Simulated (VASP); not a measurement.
# Fe (Im-3m) in VASP: further runs

The runs below take Fe through single point, with PBE.

All numbers are computed with VASP 6.6.1; they aren't measurements. Logs are shortened: lines on timing, memory, paths and dates and some standing lists are left out, and cuts for length are marked.

## (1) The cell of the first run

Symmetry: Im-3m, No. 229, cubic system. The conventional cell has a = 2.762 Å, b = 2.762 Å, c = 2.762 Å, α = 90.00°, β = 90.00°, γ = 90.00°. Fe (site symmetry m-3m) has 14 Fe at 2.39 to 2.76 Å within 3.2 Å.

## (2) Single point, PBE

The input, INCAR:

```
ALGO = Normal
EDIFF = 1E-6
ENCUT = 520
GGA = PE
ISIF = 2
ISMEAR = -1
LASPH = T
LCHARG = T
LELF = T
LREAL = F
LVHAR = T
LWAVE = F
NBANDS = 10
NELM = 60
PREC = Accurate
SIGMA = 0.1
```

The input, KPOINTS:

```
k-points
0
Gamma
  16 16 16
```

The input, POSCAR:

```
Fe
1.0
   -1.3807996972      1.3807996972      1.3807996972
    1.3807996972     -1.3807996972      1.3807996972
    1.3807996972      1.3807996972     -1.3807996972
Fe
1
Direct
    0.0000000000      0.0000000000      0.0000000000
```

Potentials or basis: VASP PAW PBE potentials, release 64 (Fe).

Started as:

```sh
> cat potpaw_PBE.64/Fe/POTCAR > POTCAR
> mpirun -np 1 vasp_std > vasp.out
```

OUTCAR:

```text
EDIFF = 1E-6
   ENCUT = 520
   GGA = PE
   ISIF = 2
   ISMEAR = -1
   LASPH = T
   LREAL = F
   NELM = 60
   PREC = Accurate

 ion  position               nearest neighbor table
   1  0.000  0.000  0.000-

  LATTYP: Found a body centered cubic cell.
 ALAT       =     2.7615993944

  Lattice vectors:

 A1 = (  -1.3807996972,   1.3807996972,   1.3807996972)
 A2 = (   1.3807996972,  -1.3807996972,   1.3807996972)
 A3 = (   1.3807996972,   1.3807996972,  -1.3807996972)

Analysis of symmetry for initial positions (statically):
=====================================================================
 Subroutine PRICEL returns:
 Original cell was already a primitive cell.

 Routine SETGRP: Setting up the symmetry group for a
 body centered cubic supercell.

 Subroutine GETGRP returns: Found 48 space group operations
 (whereof 48 operations were pure point group operations)
 out of a pool of 48 trial point group operations.

The static configuration has the point symmetry O_h .

Analysis of symmetry for dynamics (positions and initial velocities):
=====================================================================
 Subroutine PRICEL returns:
 Original cell was already a primitive cell.

 Routine SETGRP: Setting up the symmetry group for a
 body centered cubic supercell.

 Subroutine GETGRP returns: Found 48 space group operations
 (whereof 48 operations were pure point group operations)
 out of a pool of 48 trial point group operations.

The dynamic configuration has the point symmetry O_h .

 Subroutine INISYM returns: Found 48 space group operations
 (whereof 48 operations are pure point group operations),
 and found     1 'primitive' translations

----------------------------------------------------------------------------------------

                                     Primitive cell

  volume of cell :      10.5306

  direct lattice vectors                    reciprocal lattice vectors
    -1.380799697  1.380799697  1.380799697     0.000000000  0.362109002  0.362109002
     1.380799697 -1.380799697  1.380799697     0.362109002  0.000000000  0.362109002
     1.380799697  1.380799697 -1.380799697     0.362109002  0.362109002  0.000000000

  length of vectors
     2.391615231  2.391615231  2.391615231     0.512099461  0.512099461  0.512099461

  position of ions in fractional coordinates (direct lattice)
     0.000000000  0.000000000  0.000000000

  ion indices of the primitive-cell ions
   primitive index   ion index
                 1           1

----------------------------------------------------------------------------------------

 KPOINTS: k-points

Automatic generation of k-mesh.
 Grid dimensions read from file:
 generate k-points for:   16   16   16

 Generating k-lattice:

  Cartesian coordinates                     Fractional coordinates (reciprocal lattice)
     0.000000000  0.022631813  0.022631813     0.062500000  0.000000000  0.000000000
     0.022631813  0.000000000  0.022631813     0.000000000  0.062500000  0.000000000
     0.022631813  0.022631813  0.000000000     0.000000000  0.000000000  0.062500000

  Length of vectors
     0.032006216  0.032006216  0.032006216

  Shift w.r.t. Gamma in fractional coordinates (k-lattice)
     0.000000000  0.000000000  0.000000000

 Subroutine IBZKPT returns following result:
 ===========================================

 Found    145 irreducible k-points:

 Following reciprocal coordinates:
            Coordinates               Weight
  0.000000  0.000000  0.000000      1.000000
  0.062500  0.000000  0.000000     12.000000
  0.125000  0.000000  0.000000     12.000000
  0.187500  0.000000  0.000000     12.000000
  0.250000  0.000000  0.000000     12.000000
  0.312500  0.000000  0.000000     12.000000
[... 16 lines left out ...]
  0.187500  0.187500  0.000000     24.000000
  0.250000  0.187500 -0.000000     48.000000
 [... further k-points ...]
   k-points           NKPTS =    145   k-points in BZ     NKDIM =    145   number of bands    NBANDS=     10
   number of dos      NEDOS =    301   number of ions     NIONS =      1
   total plane-waves  NPLWV =   5832
   dimension x,y,z NGX =    18 NGY =   18 NGZ =   18
   dimension x,y,z NGXF=    36 NGYF=   36 NGZF=   36
   ions per type =               1
   NGX,Y,Z   is equivalent  to a cutoff of  12.51, 12.51, 12.51 a.u.
   NGXF,Y,Z  is equivalent  to a cutoff of  25.02, 25.02, 25.02 a.u.
 SYSTEM =  unknown system
   PREC   = accura    normal or accurate (medium, high low for compatibility)
   ISTART =      0    job   : 0-new  1-cont  2-samecut
   ICHARG =      2    charge: 1-file 2-atom 10-const
   ISPIN  =      1    spin polarized calculation?
   LNONCOLLINEAR =      F non collinear calculations
   LSORBIT =      F    spin-orbit coupling
   LASPH  =      T    aspherical Exc in radial PAW
   ENCUT  =  520.0 eV  38.22 Ry    6.18 a.u.   4.45  4.45  4.45*2*pi/ulx,y,z
   NELM   =     60;   NELMIN=  2; NELMDL= -5     # of ELM steps
   EDIFF  = 0.1E-05   stopping-criterion for ELM
   LREAL  =      F    real-space projection
   EDIFFG = 0.1E-04   stopping-criterion for IOM
   NSW    =      0    number of steps for IOM
   IBRION =     -1    ionic relax: 0-MD 1-quasi-New 2-CG
   NFREE  =      0    steps in history (QN), initial steepest desc. (CG)
   ISIF   =      2    stress and relaxation
   ISYM   =      2    0-nonsym 1-usesym 2-fastsym
   POTIM  = 0.5000    time-step for ionic-motion
   TEBEG  =    0.0;   TEEND  =   0.0 temperature during run
   PSTRESS=    0.0 pullay stress
   NELECT =       8.0000    total number of electrons
   NUPDOWN=      -1.0000    fix difference up-down
   EMIN   =  10.00;   EMAX   =-10.00  energy-range for DOS
   EFERMI =   0.00;   METHOD = LEGACY
   ISMEAR =    -1;   SIGMA  =   0.10  broadening in eV -4-tet -1-fermi 0-gaus
   EFERMI_NEDOS =   21; number of points for ismear=-14 and -15
   IALGO  =     38    algorithm
   IMIX   =      4    mixing-type and parameters
     AMIX     =   0.40;   BMIX     =  1.00
     AMIX_MAG =   1.60;   BMIX_MAG =  1.00
  volume/ion in A,a.u.               =      10.53        71.06
  Fermi-wavevector in a.u.,A,eV,Ry     =   1.493783  2.822840 30.359868  2.231387
  Thomas-Fermi vector in A             =   2.606139
   LORBIT       =      0    0 simple, 1 ext, 2 COOP (PROOUT), +10 PAW based schemes
   GGA     = PE    functional components
   LHFCALC =     F    Hartree Fock is set to
   AEXX    =    0.0000 exact exchange contribution
   IVDW    =     0    specifies the selected vdW correction
   LEPSILON=     F    determine dielectric tensor
   LRPA    =     F    only Hartree local field effects (RPA)
 non-spin polarized calculation
  energy-cutoff  :      520.00
  volume of cell :       10.53
 maximum number of plane-waves:       321
 NGX is ok and might be reduce to    18
   NGX =  9   NGY =  9   NGZ =  9

 number of electron       7.9999996 magnetization

 Free energy of the ion-electron system (eV)
  ---------------------------------------------------
  ext. energy  EPLUGINS =         0.00000000
  ---------------------------------------------------
  free energy    TOTEN  =        -7.81803498 eV

  energy without entropy =       -7.71093199  energy(sigma->0) =       -7.76448349

 E-fermi :   6.6935     XC(G=0): -13.5951

 val. band max:        6.6890286335   @ k =   0.1250   0.1250   0.0625
 cond. band min:       6.6966044167   @ k =   0.1875   0.0000   0.0000
 fundamental gap:      0.0075757832
 Fermi energy:         6.6935180350

 k-point     1 :       0.0000    0.0000    0.0000
  band No.  band energies     occupation
      1      -2.1789      2.00000
      2       4.9162      2.00000
      3       4.9162      2.00000
      4       4.9162      2.00000
      5       6.6506      1.21134
      6       6.6506      1.21133
      7      32.3095      0.00000
      8      32.3095      0.00000
      9      32.3095      0.00000
     10      38.0685      0.00000

 k-point     2 :       0.0625    0.0000    0.0000
  band No.  band energies     occupation
      1      -2.0065      2.00000
      2       4.8627      2.00000
      3       4.9098      2.00000
      4       5.0162      2.00000
      5       6.5946      1.45798
      6       6.6549      1.19068
      7      31.3505      0.00000
      8      32.1054      0.00000
      9      32.2505      0.00000
     10      37.5515      0.00000

 k-point     3 :       0.1250    0.0000    0.0000
  band No.  band energies     occupation
      1      -1.5035      2.00000
      2       4.7126      2.00000
      3       4.8733      2.00000
      4       5.3073      2.00000
      5       6.4694      1.80770
      6       6.6692      1.12076
      7      29.1616      0.00000
      8      31.3521      0.00000
      9      32.1035      0.00000
     10      36.8028      0.00000

 k-point     4 :       0.1875    0.0000    0.0000
  band No.  band energies     occupation
      1      -0.7183      2.00000
      2       4.4933      2.00000
      3       4.7814      2.00000
      4       5.7613      1.99982
      5       6.3757      1.92000
      6       6.6966      0.98457
      7      26.4470      0.00000
      8      30.0984      0.00000
      9      31.9268      0.00000
     10      34.6269      0.00000

 k-point     5 :       0.2500    0.0000    0.0000
  band No.  band energies     occupation
      1       0.2375      2.00000
      2       4.2426      2.00000
      3       4.6993      2.00000
      4       6.3296      1.94880
      5       6.3812      1.91571
      6       6.7383      0.77993
      7      23.5530      0.00000
      8      28.7116      0.00000
      9      31.7636      0.00000
     10      32.6320      0.00000

 k-point     6 :       0.3125    0.0000    0.0000
  band No.  band energies     occupation
      1       1.1254      2.00000
      2       3.9998      2.00000
      3       4.8725      2.00000
      4       6.4669      1.81207
      5       6.7905      0.54966
      6       6.9403      0.15632
      7      20.7036      0.00000
      8      27.4616      0.00000
      9      30.9014      0.00000
     10      31.6333      0.00000
[... 183 lines left out ...]
 k-point    21 :       0.3750    0.1250    0.0000
  band No.  band energies     occupation
      1       2.1525      2.00000
      2       3.7145      2.00000
      3       5.3468      2.00000
      4       6.5689      1.55327
      5       7.1441      0.02185
      6       9.2503      0.00000
      7      16.1945      0.00000
      8      23.3987      0.00000
      9      27.4766      0.00000
     10      33.0632      0.00000

 k-point    22 :       0.4375    0.1250   -0.0000
  band No.  band energies     occupation
      1       2.1622      2.00000
      2       3.6770      2.00000
      3       5.5615      1.99998
      4       6.5885      1.48174
      5       7.2354      0.00883
      6       9.7367      0.00000
      7      15.2574      0.00000
      8      23.2145      0.00000
      9      27.2345      0.00000
     10      33.0520      0.00000

 k-point    23 :       0.1875    0.1875    0.0000
  band No.  band energies     occupation
      1       1.5357      2.00000
      2       4.0447      2.00000
      3       4.2466      2.00000
      4       6.2721      1.97086
      5       6.9123      0.20161
      6       7.5905      0.00025
      7      22.2905      0.00000
      8      23.3438      0.00000
      9      29.3675      0.00000
     10      33.4927      0.00000

 k-point    24 :       0.2500    0.1875   -0.0000
  band No.  band energies     occupation
      1       2.2352      2.00000
      2       3.8408      2.00000
      3       4.3172      2.00000
      4       6.3735      1.92165
      5       6.9864      0.10153
      6       8.5589      0.00000
      7      19.8898      0.00000
      8      22.0190      0.00000
      9      28.3090      0.00000
     10      33.7199      0.00000

 [... further k-points ...]

------------------------ aborting loop because EDIFF is reached ----------------------------------------

  FORCE on cell =-STRESS in cart. coord.  units (eV):
  Direction    XX          YY          ZZ          XY          YZ          ZX
  --------------------------------------------------------------------------------------
  -------------------------------------------------------------------------------------
  Total       -0.0281436     -0.0281436     -0.0281436     -0.0000000      0.0000000     -0.0000000
  in kB       -4.2819114     -4.2819114     -4.2819114     -0.0000000      0.0000000     -0.0000000
  external PRESSURE =      -4.2819114 kB  Pullay stress =       0.0000000 kB

 VOLUME and BASIS-vectors are now :
 -----------------------------------------------------------------------------
  energy-cutoff  :      520.00
  volume of cell :       10.53
      direct lattice vectors                 reciprocal lattice vectors
    -1.380799697  1.380799697  1.380799697     0.000000000  0.362109002  0.362109002
     1.380799697 -1.380799697  1.380799697     0.362109002  0.000000000  0.362109002
     1.380799697  1.380799697 -1.380799697     0.362109002  0.362109002  0.000000000

 POSITION                                       TOTAL-FORCE (eV/Angst)
 -----------------------------------------------------------------------------------
      0.00000      0.00000      0.00000         0.000000     -0.000000      0.000000
 -----------------------------------------------------------------------------------
    total drift:                                0.000000      0.000000      0.000000

  FREE ENERGIE OF THE ION-ELECTRON SYSTEM (eV)
  ---------------------------------------------------
  free  energy   TOTEN  =        -7.8180349825 eV

  energy  without entropy=       -7.7109319876  energy(sigma->0) =       -7.76448349
```

Run time: 8.2 s. Hardware: 1 thread of Intel Xeon Platinum 8488C (Sapphire Rapids), shared host; peak memory 0.13 GiB.

Results:

```yaml
Free_energy: -7.8180 eV
Pressure: -0.4 GPa
Band_gap_on_the_k_mesh: zero (band 4 reaches 7.73 eV, above the bottom of band 5 at 5.70 eV)
```

Caveat: the run has no spin polarisation. Spin polarisation is off, so any magnetic state and its effect on volume and gap are missing.

## (3) Single point, PBE

The input, INCAR:

```
SYSTEM = Fe
PREC     = Accurate       ! precision mode
ENCUT    = 520            ! plane-wave cutoff, eV
EDIFF    = 1E-6           ! SCF threshold, eV
ISMEAR   = -1             ! smearing method
SIGMA    = 0.1            ! smearing width, eV
LREAL    = .FALSE.        ! projectors in reciprocal space
LASPH    = .TRUE.         ! aspherical terms in the spheres
NELM     = 60             ! most SCF steps
ALGO     = Normal         ! electronic algorithm
ISIF     = 2              ! what is computed and relaxed
LWAVE    = .FALSE.        ! write WAVECAR
LCHARG   = .TRUE.         ! write CHGCAR
GGA      = PE             ! functional
LELF     = .TRUE.         ! ELF
LVHAR    = .TRUE.       
NBANDS   = 10             ! bands
```

The input, KPOINTS:

```
regular mesh
0
G
  16 16 16
  0 0 0
```

POSCAR is that of step 2.

Potentials or basis: VASP PAW PBE potentials, release 64 (Fe).

Started as:

```sh
> cat potpaw_PBE.64/Fe/POTCAR > POTCAR
> mpirun -np 1 vasp_std > vasp.out
```

It took 8 s on 1 thread of Intel Xeon Platinum 8488C (Sapphire Rapids), shared host; peak memory 0.13 GiB.

The run converged. Its results:

```
Free energy            : -7.8180 eV
Pressure               : -0.4 GPa
Band gap on the k mesh : zero (band 4 reaches 7.73 eV, above the bottom of band 5 at 5.70 eV)
```

Levels at points of the mesh, in eV from the Fermi level:
```tsv
k point	band 1	band 2	band 3	band 4	band 5	band 6	band 7	band 8	band 9
(0.00, 0.00, 0.00)	-8.87	-1.78	-1.78	-1.78	-0.04	-0.04	25.62	25.62	25.62
(0.50, 0.00, 0.00)	-4.88	-3.07	-0.06	0.21	0.49	1.35	8.53	18.97	21.65
(0.50, 0.50, 0.50)	-4.63	-4.63	1.03	1.03	1.03	10.56	10.56	10.56	16.80
```

Caveat: the run has no spin polarisation. Spin polarisation is off, so any magnetic state and its effect on volume and gap are missing.
